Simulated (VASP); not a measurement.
A run of VASP 6.6.1:

The input INCAR:

```
PREC     = Accurate       # precision mode
ENCUT    = 520            # plane-wave cutoff, eV
EDIFF    = 1E-7           # SCF threshold, eV
ISMEAR   = 0              # smearing method
SIGMA    = 0.15           # smearing width, eV
LREAL    = F              # projectors in reciprocal space
LASPH    = T              # aspherical terms in the spheres
NELM     = 60             # most SCF steps
ALGO     = Fast           # electronic algorithm
ISIF     = 2              # what is computed and relaxed
LWAVE    = F              # write WAVECAR
LCHARG   = T              # write CHGCAR
GGA      = PS             # functional
LELF     = T              # ELF
LVHAR    = T            
NBANDS   = 21             # bands
```

Contents of KPOINTS:

```
regular mesh
0
Gamma
  24 24 12
```

POSCAR

```
Ru
1.0
    2.7057993342      0.0000000000      0.0000000000
   -1.3528996671      2.3432909610      0.0000000000
    0.0000000000      0.0000000000      4.4959950000
Ru
2
Direct
    0.3333333333      0.6666666667      0.2500000000
    0.6666666667      0.3333333333      0.7500000000
```

Potentials or basis: VASP PAW PBE potentials, release 64 (Ru_pv).

The run is started by

```console
$ cat potpaw_PBE.64/Ru_pv/POTCAR > POTCAR
$ mpirun -np 1 vasp_std > vasp.out
```

Hardware: 1 thread of Intel(R) Xeon(R) 6975P-C (Granite Rapids), with other jobs on the host.

Q: How long does it take, and how much memory?

A: Wall time 100 s on 1 thread of Intel(R) Xeon(R) 6975P-C (Granite Rapids) (shared host), peak memory 0.3 GiB. Counts: scf iterations 15, k points 427.
